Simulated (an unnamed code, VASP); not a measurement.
# ZrH4 in VASP and in the unnamed code

The input INCAR:

```
SYSTEM = ZrH4
ALGO = Normal
EDIFF = 1E-7
EDIFFG = -0.04
ENCUT = 600
GGA = PE
IBRION = 2
ISIF = 3
ISMEAR = 0
LASPH = .True.
LCHARG = .False.
LREAL = .False.
LWAVE = .False.
NELM = 100
NSW = 90
PREC = Accurate
SIGMA = 0.1
```

KPOINTS

```
k-points
0
Gamma
  6 6 4
  0 0 0
```

The input POSCAR:

```
ZrH4
1.0
    3.5381133800      0.0000000000      0.0000000000
    0.0000000000      3.5381133800      0.0000000000
    0.0000000000      0.0000000000      7.1472111500
Zr H
2 8
Direct
    0.0000000000      0.0000000000      0.7978880800
    0.0000000000      0.0000000000      0.2021119200
    0.5000000000      0.5000000000      0.0000000000
    0.5000000000      0.5000000000      0.5000000000
    0.0000000000      0.5000000000      0.0000000000
    0.0000000000      0.5000000000      0.5000000000
    0.5000000000      0.0000000000      0.0000000000
    0.5000000000      0.0000000000      0.5000000000
    0.5000000000      0.5000000000      0.7659339100
    0.5000000000      0.5000000000      0.2340660900
```

Input for the unnamed code:

```yaml
crystal:
  lattice:
    - [3.53811338, 0.0, 0.0]
    - [0.0, 3.53811338, 0.0]
    - [0.0, 0.0, 7.14721115]
  atoms:
    - { symbol: Zr, position: [0.0, 0.0, 0.79788808] }
    - { symbol: Zr, position: [0.0, 0.0, 0.20211192] }
    - { symbol: H, position: [0.5, 0.5, 0.0] }
    - { symbol: H, position: [0.5, 0.5, 0.5] }
    - { symbol: H, position: [0.0, 0.5, 0.0] }
    - { symbol: H, position: [0.0, 0.5, 0.5] }
    - { symbol: H, position: [0.5, 0.0, 0.0] }
    - { symbol: H, position: [0.5, 0.0, 0.5] }
    - { symbol: H, position: [0.5, 0.5, 0.76593391] }
    - { symbol: H, position: [0.5, 0.5, 0.23406609] }
basis:
  ecutwfc: 420
kpoints:
  mp_grid: { grid: [6, 6, 4] }
hamiltonian:
  xc: pbe
scf:
  occupations: { method: gaussian, width: 0.1 }
  lower_state_search: "off"
output:
  forces: true
  stress: true
  eigenvalues: true
relax:
  adjacent_minimum: "off"
  f_tol: 0.04
  max_steps: 70
  cell: { stress_tol: 0.4 }
```

Alike in both runs: task relaxation of cell and atoms; functional PBE; k mesh 6 × 6 × 4; occupations gaussian, width 0.1 eV; no spin polarisation.

|  | VASP | unnamed code |
| --- | --- | --- |
| version | VASP 6.6.1 | unnamed code |
| potentials or method | VASP PAW PBE potentials, release 64 (Zr_sv, H) | scalar-relativistic, plane waves, PAW |
| plane-wave cutoff (eV) | 600 | 420 |
| valence electrons in the cell | 32 | 32 |

```tsv
	VASP	unnamed code	unnamed code less VASP
gap on the k mesh at the Fermi level, each at its own relaxed structure (eV)	none	none	-
relaxed volume (Å³/atom)	6.40	6.38	-0.019
relaxed length of the cell vector where the two differ most in proportion (Å)	6.322	6.352	+0.0299
```

A gap of «none» marks a metal or a gap that the smearing closes.

Noted on VASP's run: the volume moved by over 15 %.

How long it took:

|  | VASP | unnamed code |
| --- | --- | --- |
| wall time | not given | 70 s |
| run on | 1 core | 1 thread |
| processor | Intel Xeon Platinum 8488C (Sapphire Rapids) | Intel Xeon at 2.5 GHz (Skylake/Cascade Lake) |
| launch command | `mpirun -np 1 vasp_std > vasp.out` | `dft run input.yaml --threads 1 --pin off --max-ram 2560MiB --backend cpu --events-out ev --progress --plain --runs-dir out` |

Each time is that of a single run on a shared host, so it is rough. The unnamed code's time covers its whole relaxation, of 10 steps. The unnamed code was a development build. These times show the scale of the cost.
